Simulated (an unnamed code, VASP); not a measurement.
# Two plane-wave programs on ReP

File POSCAR:

```
ReP
1.0
    0.0000000000      2.4620491387      2.4620491387
    2.4620491387      0.0000000000      2.4620491387
    2.4620491387      2.4620491387      0.0000000000
Re P
1 1
Direct
    0.5000000000      0.5000000000      0.5000000000
    0.0000000000      0.0000000000      0.0000000000
```

File INCAR.step1:

```
PREC = Accurate ; ENCUT = 520
ISMEAR = 0 ; SIGMA = 0.05
LREAL = False ; LASPH = True
NELM = 100 ; NBANDS = 13
GGA = PE ; ALGO = Normal
EDIFF = 1E-4 ; LWAVE = True
LCHARG = False
```

Contents of INCAR.step2:

```
PREC = Accurate ; ENCUT = 520
EDIFF = 1E-7 ; ISMEAR = 0
SIGMA = 0.05 ; LREAL = False
LASPH = True ; NELM = 100
ALGO = Normal ; ISIF = 2
LWAVE = False ; LCHARG = False
METAGGA = R2SCAN ; LMIXTAU = True
NBANDS = 13 ; ISTART = 1
```

Contents of KPOINTS:

```
Automatic mesh
0
Gamma
  12 12 12
```

Input for the unnamed code:

```yaml
crystal:
  lattice:
    - [0.0, 2.4620491387, 2.4620491387]
    - [2.4620491387, 0.0, 2.4620491387]
    - [2.4620491387, 2.4620491387, 0.0]
  atoms:
    - { symbol: Re, position: [0.5, 0.5, 0.5] }
    - { symbol: P, position: [0.0, 0.0, 0.0] }
basis:
  ecutwfc: 500
  ecutrho_ratio: 4
kpoints:
  mp_grid: { grid: [12, 12, 12] }
hamiltonian:
  xc: r2scan
scf:
  occupations: { method: gaussian, width: 0.05 }
output:
  forces: true
  stress: true
  eigenvalues: true
```

Alike in both runs: task single point; functional r2SCAN; k mesh 12 × 12 × 12; occupations gaussian, width 0.05 eV; no spin polarisation.

|  | VASP | unnamed code |
| --- | --- | --- |
| version | VASP 6.6.1 | unnamed code |
| potentials or method | VASP PAW PBE potentials, release 64 (Re, P) | scalar-relativistic, plane waves, PAW |
| plane-wave cutoff (eV) | 520 | 500 |
| valence electrons in the cell | 12 | 20 |

VASP gave:

| Item | Value |
| --- | --- |
| gap on the k mesh at the Fermi level (eV) | none |
| pressure (GPa) | -3.4 |

Question: Which values does the unnamed code return?

Answer: gap on the k mesh at the Fermi level (eV): none; pressure (GPa): -4.3.

VASP's potentials were made for PBE, not for r2SCAN. A gap of «none» marks a metal or a gap that the smearing closes. The functional is the same, so the differences come from potentials, cutoffs and numerics. VASP's potentials hold 12 valence electrons a cell and the unnamed code's 20, so a difference there can come from the potentials and not from the codes.

Spin-orbit coupling is off throughout.

Cost of the runs:

- unnamed code: 2.5 s of wall time on 2 threads of an Arm Neoverse V1, started by `dft run input.yaml --threads 2 --pin off --max-ram 2662MiB --backend cpu --events-out ev --progress --plain --runs-dir out`.

Each run was timed once on a shared host, so it is rough. A run may also have computed things that aren't shown. The unnamed code was a development build.
